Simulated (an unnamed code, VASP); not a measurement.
# Y2SiF2 in VASP and in the unnamed code

```
Y Si F
1.0
     4.06173    0.00000    0.00000
    -2.03086    3.51756    0.00000
     0.00000    0.00000    6.61101
Y Si F
2 1 2
Direct
  0.33333 0.66667 0.74426
  0.66667 0.33333 0.25574
  0.00000 0.00000 0.50000
  0.33333 0.66667 0.09893
  0.66667 0.33333 0.90107
```

Alike in both runs: functional PBE; k mesh 12 × 12 × 6; occupations gaussian, width 0.01 eV; no spin polarisation.

The unnamed code relaxed the structure, and its values are those at the end. VASP's run is a single point on that final structure, the one shown.

```csv
,VASP,unnamed code
version,VASP 6.6.1,unnamed code
potentials or method,"VASP PAW PBE potentials, release 64 (Y_sv, Si, F)","scalar-relativistic, plane waves, PAW"
plane-wave cutoff (eV),520,420
valence electrons in the cell,40,40
```

```tsv
	VASP	unnamed code	unnamed code less VASP
gap on the k mesh at the Fermi level (eV)	0.12	0.13	+0.002
least direct gap on the mesh (eV)	0.64	0.64	+0.002
pressure (GPa)	-0.1	0.0	+0.11
rms of the force components (eV/Å)	0.006	0.001	-0.0054
```

Run times:

- unnamed code: 107 s of wall time on 1 thread of an Arm Neoverse N1, started by `dft run input.yaml --threads 1 --pin off --max-ram 2560MiB --backend cpu --events-out ev --progress --plain --runs-dir out`.

Each time is that of a single run on a shared host, so it is rough. The unnamed code's time covers its whole relaxation, of 5 steps. The unnamed code was a development build. These times show the scale of the cost.
